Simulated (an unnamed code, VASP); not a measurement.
# AlN: VASP beside the unnamed code

```xyz
2
Lattice="0.0000 2.1710 2.1710 2.1710 0.0000 2.1710 2.1710 2.1710 0.0000" Properties=species:S:1:pos:R:3 pbc="T T T"
Al    0.0000    0.0000    0.0000
N     1.0855    1.0855    1.0855
```

Alike in both runs: functional LDA; k mesh 8 × 8 × 8; occupations gaussian, width 0.02 eV; no spin polarisation.

The unnamed code relaxed the structure, and its values are those at the end. VASP's run is a single point on that final structure, the one shown.

```csv
,VASP,unnamed code
version,VASP 6.6.1,unnamed code
potentials or method,"VASP PAW LDA potentials, release 64 (Al, N), cutoff 600 eV","scalar-relativistic, plane waves, PAW"
valence electrons in the cell,8,8
```

|  | VASP | unnamed code | unnamed code less VASP |
| --- | --- | --- | --- |
| gap on the k mesh at the Fermi level (eV) | 3.23 | 3.25 | +0.019 |
| least direct gap on the mesh (eV) | 4.39 | 4.39 | -0.008 |
| pressure (GPa) | 0.6 | 0.0 | -0.57 |

LDA's correlation is that of Perdew and Zunger in VASP and of Perdew and Wang (1992) in the unnamed code.

Time and hardware:

- unnamed code: 2.3 s of wall time on 4 threads of an AMD EPYC 7R43 (Zen 3), started by `dft run input.yaml --threads 4 --pin off --max-ram 10240MiB --backend cpu --events-out ev --progress --plain --runs-dir out`.

Each run was timed once on a host shared with other jobs, which can slow it. The unnamed code's time covers its whole relaxation, of 7 steps. The unnamed code was a development build.
